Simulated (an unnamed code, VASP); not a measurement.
## AgCl: VASP beside the unnamed code

Contents of INCAR:

```
PREC = Accurate
ENCUT = 520
EDIFF = 1E-6
ISMEAR = 0
SIGMA = 0.03
LREAL = F
LASPH = T
NELM = 100
ALGO = Normal
ISIF = 2
LWAVE = F
LCHARG = T
GGA = CA
LELF = T
LVHAR = T
NBANDS = 26
```

KPOINTS

```
Automatic mesh
0
Gamma
  10 10 10
```

POSCAR

```
AgCl
1.0
    1.9750579926     -5.8659152895      0.0000000000
    1.9750579926      5.8659152895      0.0000000000
    0.0000000000      0.0000000000      3.5211058669
Ag Cl
2 2
Direct
    0.3965554000      0.6034446000      0.7500000000
    0.6034446000      0.3965554000      0.2500000000
    0.8654487300      0.1345512700      0.2500000000
    0.1345512700      0.8654487300      0.7500000000
```

Input for the unnamed code:

```yaml
crystal:
  lattice:
    - [1.9750579926, -5.8659152895, 0.0]
    - [1.9750579926, 5.8659152895, 0.0]
    - [0.0, 0.0, 3.5211058669]
  atoms:
    - { symbol: Ag, position: [0.3965554, 0.6034446, 0.75] }
    - { symbol: Ag, position: [0.6034446, 0.3965554, 0.25] }
    - { symbol: Cl, position: [0.86544873, 0.13455127, 0.25] }
    - { symbol: Cl, position: [0.13455127, 0.86544873, 0.75] }
basis:
  ecutwfc: 420
kpoints:
  mp_grid: { grid: [10, 10, 10] }
hamiltonian:
  xc: lda
scf:
  occupations: { method: gaussian, width: 0.03 }
output:
  forces: true
  stress: true
  eigenvalues: true
```

Alike in both runs: task single point; functional LDA; k mesh 10 × 10 × 10; occupations gaussian, width 0.03 eV; no spin polarisation.

|  | VASP | unnamed code |
| --- | --- | --- |
| version | VASP 6.6.1 | unnamed code |
| potentials or method | VASP PAW LDA potentials, release 64 (Ag, Cl) | scalar-relativistic, plane waves, PAW |
| plane-wave cutoff (eV) | 520 | 420 |
| valence electrons in the cell | 36 | 52 |

```csv
,VASP,unnamed code,unnamed code less VASP
pressure (GPa),-4.8,-4.8,+0.01
"traceless stress, the component that is largest in VASP (GPa)",-1.45,-1.44,+0.008
rms of the force components (eV/Å),0.016,0.018,+0.0021
```

LDA's correlation is that of Perdew and Zunger in VASP and of Perdew and Wang (1992) in the unnamed code. Atom by atom the forces differ by 0.002 eV/Å (rms over components). VASP's potentials hold 36 valence electrons a cell and the unnamed code's 52, so a difference there can come from the potentials and not from the codes.
